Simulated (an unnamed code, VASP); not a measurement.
**Ti in VASP and in the unnamed code**

```xyz
2
Lattice="2.8638 0.0000 0.0000 -1.4319 2.4801 0.0000 0.0000 0.0000 4.5361" Properties=species:S:1:pos:R:3 pbc="T T T"
Ti    0.0000    1.6534    1.1340
Ti    1.4319    0.8267    3.4021
```

Alike in both runs: functional LDA; k mesh 18 × 18 × 10; occupations gaussian, width 0.1 eV; no spin polarisation.

The unnamed code relaxed the structure, and its values are those at the end. VASP's run is a single point on that final structure, the one shown.

```csv
,VASP,unnamed code
version,VASP 6.6.1,unnamed code
potentials or method,"VASP PAW LDA potentials, release 64 (Ti_sv)","scalar-relativistic, plane waves, PAW"
plane-wave cutoff (eV),520,420
valence electrons in the cell,24,24
```

```csv
,VASP,unnamed code,unnamed code less VASP
gap on the k mesh at the Fermi level (eV),none,none,-
pressure (GPa),-0.2,0.0,+0.20
```

LDA's correlation is that of Perdew and Zunger in VASP and of Perdew and Wang (1992) in the unnamed code. A gap of «none» marks a metal or a gap that the smearing closes.

Run times:

|  | VASP | unnamed code |
| --- | --- | --- |
| wall time | not given | 47 s |
| run on | 1 core | 1 thread |
| processor | Intel Xeon 6975P-C (Granite Rapids) | not recorded |
| launch command | `mpirun -np 1 vasp_std > vasp.out` | `dft run input.yaml --threads 1 --pin off --max-ram 2560MiB --backend cpu --events-out ev --progress --plain --runs-dir out` |

Each time is that of a single run on a shared host, so it is rough. The unnamed code's time covers its whole relaxation, of 6 steps. The unnamed code was a development build.
